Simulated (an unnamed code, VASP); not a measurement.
This is a calculation of CaO for the unnamed code.

Contents of input.yaml:

```yaml
crystal:
  lattice:
    - [0.0, 2.403555696, 2.403555696]
    - [2.403555696, 0.0, 2.403555696]
    - [2.403555696, 2.403555696, 0.0]
  atoms:
    - { symbol: Ca, position: [0.0, 0.0, 0.0] }
    - { symbol: O, position: [0.5, 0.5, 0.5] }
hamiltonian:
  xc: pbesol
  pseudopotentials: { kind: paw }
  dispersion: d4
kpoints:
  mp_grid: { grid: [10, 10, 10] }
scf:
  occupations: { method: fermi_dirac, width: 0.05 }
output:
  forces: true
  stress: true
  eigenvalues: true
relax:
  f_tol: 0.01
  max_steps: 40
  cell: { stress_tol: 0.05 }
```

Potentials or basis: unnamed-code PAW.

The run is started by

```bash
$ dft run input.yaml --threads 1 --pin off --max-ram 3584MiB --backend cpu --events-out ev --progress --plain --runs-dir out
```

**Question.** Set up the same calculation for VASP 6.6.1. Potentials there: VASP PAW PBE potentials, release 64 (Ca_sv, O).

**Answer.** As run (the cutoff follows the program's own potentials):

Contents of INCAR:

```
SYSTEM = CaO
ALGO = Normal
EDIFF = 1E-7
EDIFFG = -0.01
ENCUT = 600
GGA = PS
IBRION = 2
ISIF = 3
ISMEAR = -1
IVDW = 13
LASPH = .TRUE.
LCHARG = .FALSE.
LREAL = .FALSE.
LWAVE = .FALSE.
NELM = 80
NSW = 60
PREC = Accurate
SIGMA = 0.05
```

File KPOINTS:

```
k-points
0
G
  10 10 10
  0 0 0
```

POSCAR

```
CaO
1.0
    0.0000000000      2.4035556960      2.4035556960
    2.4035556960      0.0000000000      2.4035556960
    2.4035556960      2.4035556960      0.0000000000
Ca O
1 1
Direct
    0.0000000000      0.0000000000      0.0000000000
    0.5000000000      0.5000000000      0.5000000000
```

Potentials or basis: VASP PAW PBE potentials, release 64 (Ca_sv, O).

Command:

```sh
$ cat potpaw_PBE.64/Ca_sv/POTCAR potpaw_PBE.64/O/POTCAR > POTCAR
$ mpirun -np 1 vasp_std > vasp.out
```

Both were run:

|  | VASP | unnamed code | unnamed code less VASP |
| --- | --- | --- | --- |
| gap on the k mesh at the Fermi level, each at its own relaxed structure (eV) | 3.52 | 3.54 | +0.019 |
| relaxed volume (Å³/atom) | 13.46 | 13.40 | -0.065 |
| relaxed length of the cell vector where the two differ most in proportion (Å) | 3.364 | 3.359 | -0.0054 |

VASP's potentials were made for PBE, not for PBEsol.

Noted on the unnamed code's run: the plane-wave basis is chosen anew once the cell has moved, so the energies of steps on either side of that aren't comparable.

Cost of the runs:

- unnamed code: 9.8 s of wall time on 1 thread of an Intel Xeon at 2.3 GHz, started by `dft run input.yaml --threads 1 --pin off --max-ram 3584MiB --backend cpu --events-out ev --progress --plain --runs-dir out`.

Each run was timed once on a shared host, so it is rough. The unnamed code's time covers its whole relaxation, of 6 steps. The unnamed code was a development build.
